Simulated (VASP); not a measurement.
Here is a VASP 6.6.1 calculation.

INCAR

```
PREC = Accurate
ENCUT = 500
EDIFF = 1E-6
ISMEAR = 0
SIGMA = 0.2
LREAL = F
LASPH = T
NELM = 120
ALGO = Normal
ISIF = 2
LWAVE = F
LCHARG = F
GGA = PE
NBANDS = 38
GGA_COMPAT = F
```

File KPOINTS:

```
Automatic mesh
0
Gamma
  3 3 2
```

POSCAR

```
Ba3Bi2
1.0
    6.5074501090      0.0000000000      0.0000000000
   -3.2537250545      5.6356171083      0.0000000000
    0.0000000000      0.0000000000      6.9846832613
Ba Bi
3 2
Direct
    0.3333333333      0.6666666667      0.3099643148
    0.6666666667      0.3333333333      0.3099643148
    0.0000000000      0.0000000000      0.8126823390
    0.3333333333      0.6666666667      0.8112403107
    0.6666666667      0.3333333333      0.8112403107
```

Potentials or basis: VASP PAW PBE potentials, release 64 (Ba_sv, Bi_d).

Launch:

```sh
$ cat potpaw_PBE.64/Ba_sv/POTCAR potpaw_PBE.64/Bi_d/POTCAR > POTCAR
$ mpirun -np 1 vasp_std > vasp.out
```

Q: Estimate the band gap on the k mesh.

A: Zero (bands 30 and 31 overlap by 0.07 eV).

Q: Estimate the largest force.

A: 0.032 eV/Å.

Q: Predict the pressure.

A: 0.2 GPa.

Stress tensor (GPa, compression positive):
```
 0.39  0.00  0.00
 0.00  0.39  0.00
 0.00  0.00 -0.05
```

Caveat: the k points lie up to 0.45 Å⁻¹ apart; spin-orbit coupling is left out, which moves the levels of the heavy elements.

The PBE single point behind this (5 atoms in its input) took 82 s (wall time) on one MPI rank of Intel Xeon 8481C. The host was shared with other jobs, which can slow a run.
